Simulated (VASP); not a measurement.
Crystal: Zr2BN3.

```
Zr B N
1.0
     3.02663    0.00000    0.00000
    -1.51331    2.62114    0.00000
     0.00000    0.00000    7.38777
Zr B N
2 1 3
Cartesian
  0.0000 1.7474 4.9188
  1.5133 0.8737 2.4690
  0.0000 0.0000 0.0000
  0.0000 1.7474 1.2753
  1.5133 0.8737 6.1125
  0.0000 0.0000 3.6939
```

The cell was generated, and may not be a known phase.

| Quantity | Value |
| --- | --- |
| Program | VASP 6.6.1 |
| Task | relaxation of cell and atoms |
| Functional | PBE |
| Potentials or basis | VASP PAW PBE potentials, release 64 (Zr_sv, B, N) |
| Cutoff | 600 eV |
| k mesh | 6 × 6 × 4 |
| Occupations | gaussian, width 0.1 eV |
| Spin | no spin polarisation |

At the start: pressure 40.0 GPa; volume 9.77 Å³/atom.

Where does the relaxation end?

Over 15 steps the energy falls by 332.9 meV/atom and the volume is 10.14 Å³/atom (+3.8 %); space group P-3m1 (No. 164, to 0.1 Å) before and after.

The path:
| step | energy change (eV) | largest force (eV/Å) | pressure (GPa) | volume (Å³) |
| --- | --- | --- | --- | --- |
| 1 | 0.0000 | 4.1190 | 40.04 | 58.61 |
| 2 | 0.8391 | 1.4397 | -33.47 | 81.85 |
| 3 | -1.2734 | 0.9305 | -6.09 | 67.38 |
| 4 | -1.2794 | 1.0812 | -4.14 | 66.82 |
| 5 | -1.2795 | 1.1283 | -3.53 | 66.65 |
| 6 | -1.4606 | 1.4430 | -3.20 | 65.22 |
| 7 | -1.7429 | 2.4314 | 0.84 | 61.07 |
| 8 | -1.8019 | 2.2605 | 1.24 | 60.65 |
| 9 | -1.8556 | 1.8164 | 2.96 | 59.75 |
| 10 | -1.8959 | 1.5675 | 1.91 | 60.03 |
| 11 | -1.9727 | 0.7845 | -0.98 | 60.88 |
| 12 | -1.9340 | 0.9273 | -5.50 | 62.59 |
| 13 | -1.9903 | 0.2251 | -2.75 | 61.47 |
| 14 | -1.9961 | 0.0849 | -1.25 | 61.12 |
| 15 | -1.9976 | 0.0319 | -0.02 | 60.84 |

Final structure:
```
Zr B N
1.0
     3.05603    0.00000    0.00000
    -1.52801    2.64660    0.00000
     0.00000    0.00000    7.52191
Zr B N
2 1 3
Direct
  0.33333 0.66667 0.67684
  0.66667 0.33333 0.32316
  0.00000 0.00000 0.00000
  0.33333 0.66667 0.12628
  0.66667 0.33333 0.87372
  0.00000 0.00000 0.50000
```

Caveat: the k points lie up to 0.40 Å⁻¹ apart in the final cell, too coarse for converged energies and pressures of a metal.

Cost: the PBE cell relaxation behind this (6 atoms in its input) took 3.4 min of wall time on one MPI rank of Intel Xeon 6975P-C (Granite Rapids). The command was `mpirun -np 1 vasp_std > vasp.out`. The host was shared with other jobs.
